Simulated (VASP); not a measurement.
# BeAu3 (Pm-3m) in VASP: relaxation of cell and atoms with PBE

Aim: the relaxation of cell and atoms of BeAu3 with PBE.

Everything below comes from runs of VASP 6.6.1. Logs are shortened: lines on timing, memory, paths and dates and some standing lists are left out, and cuts for length are marked.

**1. The cell of the first run**

The structure is cubic, space group Pm-3m (No. 221). Conventional cell: a = 4.010 Å, b = 4.010 Å, c = 4.010 Å, α = 90.00°, β = 90.00°, γ = 90.00°. Be (site symmetry m-3m) has 12 Au at 2.84 Å within 3.7 Å. Au (site symmetry 4/mmm) has 4 Be at 2.84 Å and 8 Au at 2.84 Å within 3.7 Å.

**2. Relaxation of cell and atoms, PBE**

INCAR

```
PREC = Accurate
ENCUT = 600
EDIFF = 1E-7
ISMEAR = 1
SIGMA = 0.1
LREAL = False
LASPH = True
NELM = 120
ALGO = Normal
ISIF = 3
LWAVE = False
LCHARG = False
GGA = PE
IBRION = 2
NSW = 80
EDIFFG = -0.01
GGA_COMPAT = False
NELMIN = 4
```

KPOINTS

```
regular mesh
0
Gamma
  6 6 6
```

POSCAR

```
BeAu3
1.0
    4.0100000000      0.0000000000      0.0000000000
    0.0000000000      4.0100000000      0.0000000000
    0.0000000000      0.0000000000      4.0100000000
Be Au
1 3
Direct
    0.0000000000      0.0000000000      0.0000000000
    0.0000000000      0.5000000000      0.5000000000
    0.5000000000      0.0000000000      0.5000000000
    0.5000000000      0.5000000000      0.0000000000
```

Potentials or basis: VASP PAW PBE potentials, release 64 (Be, Au).

Launch:

```
cat potpaw_PBE.64/Be/POTCAR potpaw_PBE.64/Au/POTCAR > POTCAR
mpirun -np 1 vasp_std > vasp.out
```

OUTCAR:

```text
PREC = Accurate
   ENCUT = 600
   EDIFF = 1E-7
   ISMEAR = 1
   LREAL = False
   LASPH = True
   NELM = 120
   ISIF = 3
   GGA = PE
   IBRION = 2
   NSW = 80
   EDIFFG = -0.01
   NELMIN = 4

 ion  position               nearest neighbor table
   1  0.000  0.000  0.000-   2 2.84   3 2.84   4 2.84   2 2.84   3 2.84   2 2.84   4 2.84   2 2.84
                             3 2.84   4 2.84   3 2.84   4 2.84
   2  0.000  0.500  0.500-   1 2.84   3 2.84   4 2.84   1 2.84   4 2.84   1 2.84   3 2.84   1 2.84
                             3 2.84   4 2.84   4 2.84   3 2.84
   3  0.500  0.000  0.500-   1 2.84   2 2.84   4 2.84   1 2.84   4 2.84   2 2.84   4 2.84   4 2.84
                             1 2.84   2 2.84   1 2.84   2 2.84
   4  0.500  0.500  0.000-   1 2.84   2 2.84   3 2.84   2 2.84   3 2.84   1 2.84   3 2.84   3 2.84
                             1 2.84   2 2.84   2 2.84   1 2.84

  LATTYP: Found a simple cubic cell.
 ALAT       =     4.0100000000

  Lattice vectors:

 A1 = (   4.0100000000,   0.0000000000,   0.0000000000)
 A2 = (   0.0000000000,   4.0100000000,   0.0000000000)
 A3 = (   0.0000000000,   0.0000000000,   4.0100000000)

Analysis of symmetry for initial positions (statically):
=====================================================================
 Subroutine PRICEL returns:
 Original cell was already a primitive cell.

 Routine SETGRP: Setting up the symmetry group for a
 simple cubic supercell.

 Subroutine GETGRP returns: Found 48 space group operations
 (whereof 48 operations were pure point group operations)
 out of a pool of 48 trial point group operations.

The static configuration has the point symmetry O_h .

Analysis of symmetry for dynamics (positions and initial velocities):
=====================================================================
 Subroutine PRICEL returns:
 Original cell was already a primitive cell.

 Routine SETGRP: Setting up the symmetry group for a
 simple cubic supercell.

 Subroutine GETGRP returns: Found 48 space group operations
 (whereof 48 operations were pure point group operations)
 out of a pool of 48 trial point group operations.

The dynamic configuration has the point symmetry O_h .

 Subroutine INISYM returns: Found 48 space group operations
 (whereof 48 operations are pure point group operations),
 and found     1 'primitive' translations

----------------------------------------------------------------------------------------

                                     Primitive cell

  volume of cell :      64.4812

  direct lattice vectors                    reciprocal lattice vectors
     4.010000000  0.000000000  0.000000000     0.249376559  0.000000000  0.000000000
     0.000000000  4.010000000  0.000000000     0.000000000  0.249376559  0.000000000
     0.000000000  0.000000000  4.010000000     0.000000000  0.000000000  0.249376559

  length of vectors
     4.010000000  4.010000000  4.010000000     0.249376559  0.249376559  0.249376559

  position of ions in fractional coordinates (direct lattice)
     0.000000000  0.000000000  0.000000000
     0.000000000  0.500000000  0.500000000
     0.500000000  0.000000000  0.500000000
     0.500000000  0.500000000  0.000000000

  ion indices of the primitive-cell ions
   primitive index   ion index
                 1           1
                 2           2
                 3           3
                 4           4

----------------------------------------------------------------------------------------

 KPOINTS: regular mesh

Automatic generation of k-mesh.
 Grid dimensions read from file:
 generate k-points for:    6    6    6

 Generating k-lattice:

  Cartesian coordinates                     Fractional coordinates (reciprocal lattice)
     0.041562760  0.000000000  0.000000000     0.166666667  0.000000000  0.000000000
     0.000000000  0.041562760  0.000000000     0.000000000  0.166666667  0.000000000
     0.000000000  0.000000000  0.041562760     0.000000000  0.000000000  0.166666667

  Length of vectors
     0.041562760  0.041562760  0.041562760

  Shift w.r.t. Gamma in fractional coordinates (k-lattice)
     0.000000000  0.000000000  0.000000000

 Subroutine IBZKPT returns following result:
 ===========================================

 Found     20 irreducible k-points:

 Following reciprocal coordinates:
            Coordinates               Weight
  0.000000  0.000000  0.000000      1.000000
  0.166667  0.000000  0.000000      6.000000
  0.333333  0.000000  0.000000      6.000000
  0.500000  0.000000  0.000000      3.000000
  0.166667  0.166667  0.000000     12.000000
  0.333333  0.166667  0.000000     24.000000
[... 12 lines left out ...]
  0.500000  0.500000  0.333333      6.000000
  0.500000  0.500000  0.500000      1.000000
   k-points           NKPTS =     20   k-points in BZ     NKDIM =     20   number of bands    NBANDS=     21
   number of dos      NEDOS =    301   number of ions     NIONS =      4
   total plane-waves  NPLWV =  32768
   dimension x,y,z NGX =    32 NGY =   32 NGZ =   32
   dimension x,y,z NGXF=    64 NGYF=   64 NGZF=   64
   ions per type =               1   3
   NGX,Y,Z   is equivalent  to a cutoff of  13.27, 13.27, 13.27 a.u.
   NGXF,Y,Z  is equivalent  to a cutoff of  26.53, 26.53, 26.53 a.u.
 SYSTEM =  unknown system
   PREC   = accura    normal or accurate (medium, high low for compatibility)
   ISTART =      0    job   : 0-new  1-cont  2-samecut
   ICHARG =      2    charge: 1-file 2-atom 10-const
   ISPIN  =      1    spin polarized calculation?
   LNONCOLLINEAR =      F non collinear calculations
   LSORBIT =      F    spin-orbit coupling
   LASPH  =      T    aspherical Exc in radial PAW
   ENCUT  =  600.0 eV  44.10 Ry    6.64 a.u.   8.01  8.01  8.01*2*pi/ulx,y,z
   NELM   =    120;   NELMIN=  4; NELMDL= -5     # of ELM steps
   EDIFF  = 0.1E-06   stopping-criterion for ELM
   LREAL  =      F    real-space projection
   EDIFFG = -.1E-01   stopping-criterion for IOM
   NSW    =     80    number of steps for IOM
   IBRION =      2    ionic relax: 0-MD 1-quasi-New 2-CG
   NFREE  =      1    steps in history (QN), initial steepest desc. (CG)
   ISIF   =      3    stress and relaxation
   ISYM   =      2    0-nonsym 1-usesym 2-fastsym
   POTIM  = 0.5000    time-step for ionic-motion
   TEBEG  =    0.0;   TEEND  =   0.0 temperature during run
   PSTRESS=    0.0 pullay stress
   NELECT =      35.0000    total number of electrons
   NUPDOWN=      -1.0000    fix difference up-down
   EMIN   =  10.00;   EMAX   =-10.00  energy-range for DOS
   EFERMI =   0.00;   METHOD = LEGACY
   ISMEAR =     1;   SIGMA  =   0.10  broadening in eV -4-tet -1-fermi 0-gaus
   EFERMI_NEDOS =   21; number of points for ismear=-14 and -15
   IALGO  =     38    algorithm
   IMIX   =      4    mixing-type and parameters
     AMIX     =   0.40;   BMIX     =  1.00
     AMIX_MAG =   1.60;   BMIX_MAG =  1.00
  volume/ion in A,a.u.               =      16.12       108.79
  Fermi-wavevector in a.u.,A,eV,Ry     =   1.335426  2.523589 24.264119  1.783362
  Thomas-Fermi vector in A             =   2.464131
   LORBIT       =      0    0 simple, 1 ext, 2 COOP (PROOUT), +10 PAW based schemes
   GGA     = PE    functional components
   LHFCALC =     F    Hartree Fock is set to
   AEXX    =    0.0000 exact exchange contribution
   IVDW    =     0    specifies the selected vdW correction
   LEPSILON=     F    determine dielectric tensor
   LRPA    =     F    only Hartree local field effects (RPA)
 conjugate gradient relaxation of ions
 non-spin polarized calculation
 Methfessel and Paxton  Order N= 1 SIGMA  =   0.10
  energy-cutoff  :      600.00
  volume of cell :       64.48
 maximum number of plane-waves:      2178
   NGX = 17   NGY = 17   NGZ = 17

--------------------------------------- Ionic step        1  -------------------------------------------

 number of electron      35.0000016 magnetization

 Free energy of the ion-electron system (eV)
  ---------------------------------------------------
  ext. energy  EPLUGINS =         0.00000000
  ---------------------------------------------------
  free energy    TOTEN  =       -13.13410379 eV

  energy without entropy =      -13.13515721  energy(sigma->0) =      -13.13445493

------------------------ aborting loop because EDIFF is reached ----------------------------------------

  FORCE on cell =-STRESS in cart. coord.  units (eV):
  Direction    XX          YY          ZZ          XY          YZ          ZX
  --------------------------------------------------------------------------------------
  -------------------------------------------------------------------------------------
  Total       -0.5127208     -0.5127208     -0.5127208      0.0000000      0.0000000      0.0000000
  in kB      -12.7396762    -12.7396762    -12.7396762      0.0000000      0.0000000      0.0000000
  external PRESSURE =     -12.7396762 kB  Pullay stress =       0.0000000 kB
[... 61 lines left out ...]
  energy  without entropy=      -13.1348434064  energy(sigma->0) =      -13.13405575

--------------------------------------- Ionic step        3  -------------------------------------------

 number of electron      35.0000012 magnetization

 Free energy of the ion-electron system (eV)
  ---------------------------------------------------
  ext. energy  EPLUGINS =         0.00000000
  ---------------------------------------------------
  free energy    TOTEN  =       -13.13641848 eV

  energy without entropy =      -13.13751267  energy(sigma->0) =      -13.13678321

 E-fermi :   8.5456     XC(G=0): -12.0032

 val. band max:        8.5008130906   @ k =   0.5000   0.3333   0.3333
 cond. band min:       8.7030869548   @ k =   0.5000   0.3333   0.3333
 fundamental gap:      0.2022738642
 Fermi energy:         8.5456267626

 k-point     1 :       0.0000    0.0000    0.0000
  band No.  band energies     occupation
      1      -1.3739      2.00000
      2       1.0265      2.00000
      3       1.9749      2.00000
      4       1.9749      2.00000
      5       1.9749      2.00000
      6       2.2485      2.00000
[... 500 lines left out ...]
  FREE ENERGIE OF THE ION-ELECTRON SYSTEM (eV)
  ---------------------------------------------------
  free  energy   TOTEN  =       -13.1364184781 eV

  energy  without entropy=      -13.1375126685  energy(sigma->0) =      -13.13678321

 reached required accuracy - stopping structural energy minimisation
```

Wall time 31 s (1 thread of Intel Xeon (Emerald Rapids), shared host); peak memory 0.2 GiB.

What came out:

```
Free energy                           : -13.1364 eV
Relaxed volume                        : 15.98 Å³/atom
Relaxed cell                          : a = 3.998 Å, b = 3.998 Å, c = 3.998 Å, α = 90.00°, β = 90.00°, γ = 90.00°
Space group after relaxing (to 0.1 Å) : Pm-3m (No. 221)
Energy gained by relaxing             : 0.6 meV/atom
Ionic steps                           : 3
Pressure after relaxing               : 0.0 GPa
Band gap on the k mesh                : zero (an odd number of electrons rules out a gap without spin polarisation)
```

Step by step:
```tsv
step	energy change (eV)	largest force (eV/Å)	pressure (GPa)	volume (Å³)
1	0.0000	0.0000	-1.27	64.48
2	0.0004	0.0000	1.46	63.29
3	-0.0023	0.0000	0.00	63.91
```

Final structure:
```xyz
4
Lattice="3.9981 0.0000 0.0000 0.0000 3.9981 0.0000 0.0000 0.0000 3.9981" Properties=species:S:1:pos:R:3 pbc="T T T"
Be    0.0000    0.0000    0.0000
Au    0.0000    1.9990    1.9990
Au    1.9990    0.0000    1.9990
Au    1.9990    1.9990    0.0000
```

Levels at points of the mesh, in eV from the Fermi level:
```tsv
k point	band 15	band 16	band 17	band 18	band 19	band 20
(0.00, 0.00, 0.00)	-1.70	-1.70	-0.07	-0.07	-0.07	4.94
(0.50, 0.00, 0.00)	-3.47	-2.75	-1.70	3.72	3.86	3.86
(0.50, 0.50, 0.00)	-3.27	-3.26	-1.50	-0.44	-0.44	5.68
(0.50, 0.50, 0.50)	-2.05	-1.99	-1.99	-1.99	-1.10	2.38
```

Caveat: spin-orbit coupling is left out, which moves the levels of the heavy elements.

The gap in the log of VASP goes by the Fermi energy; the results here count the filled bands.